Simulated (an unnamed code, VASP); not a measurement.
**One calculation of WS2, two programs**

```xyz
3
Lattice="1.5651 0.9036 6.0582 -1.5651 0.9036 6.0582 0.0000 -1.8072 6.0582" Properties=species:S:1:pos:R:3 pbc="T T T"
W     0.0000    0.0000   18.1627
S     0.0000    0.0000   10.5437
S     0.0000    0.0000   13.6642
```

Alike in both runs: functional LDA; k mesh 15 × 15 × 15; occupations gaussian, width 0.02 eV; no spin polarisation.

The unnamed code relaxed the structure, and its values are those at the end. VASP's run is a single point on that final structure, the one shown.

|  | VASP | unnamed code |
| --- | --- | --- |
| version | VASP 6.6.1 | unnamed code |
| potentials or method | VASP PAW LDA potentials, release 64 (W_sv, S) | scalar-relativistic, plane waves, PAW |
| plane-wave cutoff (eV) | 500 | 420 |
| valence electrons in the cell | 26 | 26 |

The unnamed code gave:

- gap on the k mesh at the Fermi level (eV): 0.91
- least direct gap on the mesh (eV): 1.97
- pressure (GPa): 0.0
- rms of the force components (eV/Å): 0.000

**Question.** Which values does VASP return?

**Answer.** gap on the k mesh at the Fermi level (eV): 0.92; least direct gap on the mesh (eV): 1.98; pressure (GPa): 0.4; rms of the force components (eV/Å): 0.021.

The unnamed code warns that its potentials were made for another functional, while VASP's fit it. LDA's correlation is that of Perdew and Zunger in VASP and of Perdew and Wang (1992) in the unnamed code.

Neither program's run includes spin-orbit coupling.

Run times:

|  | unnamed code | VASP |
| --- | --- | --- |
| wall time | 6.6 min | not given |
| run on | 2 threads | 1 core |
| processor | AMD EPYC (Zen 3) | virtual AMD Turin |
| launch command | `dft run input.yaml --threads 2 --pin off --max-ram 6144MiB --backend cpu --events-out ev --progress --plain --runs-dir out` | `mpirun -np 1 vasp_std > vasp.out` |

Each time is that of a single run on a shared host, so it is rough. The unnamed code's time covers its whole relaxation, of 10 steps. The unnamed code was a development build. These times show the scale of the cost.
